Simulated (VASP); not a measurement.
SnGeH6, 8 atoms in the cell. The structure is tetragonal, space group P4/mmm (No. 123). The conventional cell has a = 3.245 Å, b = 3.245 Å, c = 6.137 Å, α = 90.00°, β = 90.00°, γ = 90.00°. Within 3.1 Å of Sn (site symmetry 4/mmm) lie 12 H at 2.29 to 2.50 Å and 2 Ge at 3.07 Å. Ge (site symmetry 4/mmm) has 12 H at 2.00 to 2.29 Å within 2.6 Å. Within 2.6 Å of H (site symmetry 4/mmm) lie 8 H at 2.00 Å and 4 Ge at 2.29 Å. Within 3.1 Å of H (site symmetry 4/mmm) lie 4 Sn at 2.29 Å and 10 H at 2.50 to 3.07 Å. H (site symmetry 2mm) has 2 Ge at 2.00 Å and 9 H at 2.00 to 2.50 Å and 2 Sn at 2.50 Å within 2.6 Å. 

```yaml
Program: VASP 6.6.1
Task: single point
Functional: r2SCAN
Dispersion: rVV10
Potentials_or_basis: VASP PAW PBE potentials, release 64 (Sn_d, Ge_d, H)
Cutoff: 520 eV
k_mesh: 8 × 8 × 6
Occupations: fermi-dirac, width 0.03 eV
Spin: no spin polarisation
Dipole_correction: no
Further_INCAR_settings: ALGO = Normal; EDIFF = 1e-06; NBANDS = 27
```

Potentials or basis: VASP PAW PBE potentials, release 64 (Sn_d, Ge_d, H).

Command:

```sh
$ cat potpaw_PBE.64/Sn_d/POTCAR potpaw_PBE.64/Ge_d/POTCAR potpaw_PBE.64/H/POTCAR > POTCAR
$ cp INCAR.step1 INCAR
$ mpirun -np 1 vasp_std > vasp.out
$ cp INCAR.step2 INCAR
$ mpirun -np 1 vasp_std > vasp.out
```

Hardware: 1 thread of Intel(R) Xeon(R) Platinum 8488C (Sapphire Rapids), on a shared host.

Question: Estimate the wall time of this run.

Answer: Run time: 3.1 min on 1 thread of Intel(R) Xeon(R) Platinum 8488C (Sapphire Rapids), on a shared host, peak memory 0.36 GiB. Counts: k points 60.
